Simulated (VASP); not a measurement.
Wanted: the native input for a VASP 6.6.1 run.

```
Task                   : single point
Functional             : PBE
Potentials or basis    : VASP PAW PBE potentials, release 64 (Pt, Se)
Cutoff                 : 520 eV
k mesh                 : 10 × 10 × 4
Occupations            : gaussian, width 0.1 eV
Spin                   : no spin polarisation
Dipole correction      : no
Further INCAR settings : ALGO = Normal; EDIFF = 1e-06; NBANDS = 31
```

The structure of PtSe2 lies in POSCAR:

```
PtSe2
1.0
    3.6051328973      0.0000000000      0.0000000000
    0.0000000000      3.6051328973      0.0000000000
    0.0000000000      0.0000000000     10.7687406491
Pt Se
2 4
Direct
    0.5000000000      0.0000000000      0.4245728303
    0.0000000000      0.5000000000      0.5754271697
    0.0000000000      0.0000000000      0.0000000000
    0.5000000000      0.5000000000      0.0000000000
    0.5000000000      0.0000000000      0.6563300005
    0.0000000000      0.5000000000      0.3436699995
```

One way to write it, as run:

INCAR

```
ALGO     = Normal         # electronic algorithm
EDIFF    = 1E-6           # SCF threshold, eV
ENCUT    = 520            # plane-wave cutoff, eV
GGA      = PE             # functional
ISIF     = 2              # what is computed and relaxed
ISMEAR   = 0              # smearing method
LASPH    = True           # aspherical terms in the spheres
LCHARG   = True           # write CHGCAR
LELF     = True           # ELF
LREAL    = False          # projectors in reciprocal space
LVHAR    = True         
LWAVE    = False          # write WAVECAR
NBANDS   = 31             # bands
NELM     = 80             # most SCF steps
PREC     = Accurate       # precision mode
SIGMA    = 0.1            # smearing width, eV
```

KPOINTS

```
k-points
0
Gamma
  10 10 4
```

Potentials or basis: VASP PAW PBE potentials, release 64 (Pt, Se).

The run is started by

```sh
$ cat potpaw_PBE.64/Pt/POTCAR potpaw_PBE.64/Se/POTCAR > POTCAR
$ mpirun -np 1 vasp_std > vasp.out
```

It gave:

- Pressure: 0.0 GPa
- Largest force: 0.013 eV/Å
- Band gap on the k mesh: zero (bands 22 and 23 overlap by 1.53 eV)

Caveat: spin-orbit coupling is left out, which moves the levels of the heavy elements; this functional lacks dispersion, which binds layers or chains, so the pressure and a relaxed spacing across them are unreliable.

It took 7.7 min on 1 thread of Intel Xeon 8259CL, on a shared host, peak memory 0.4 GiB.
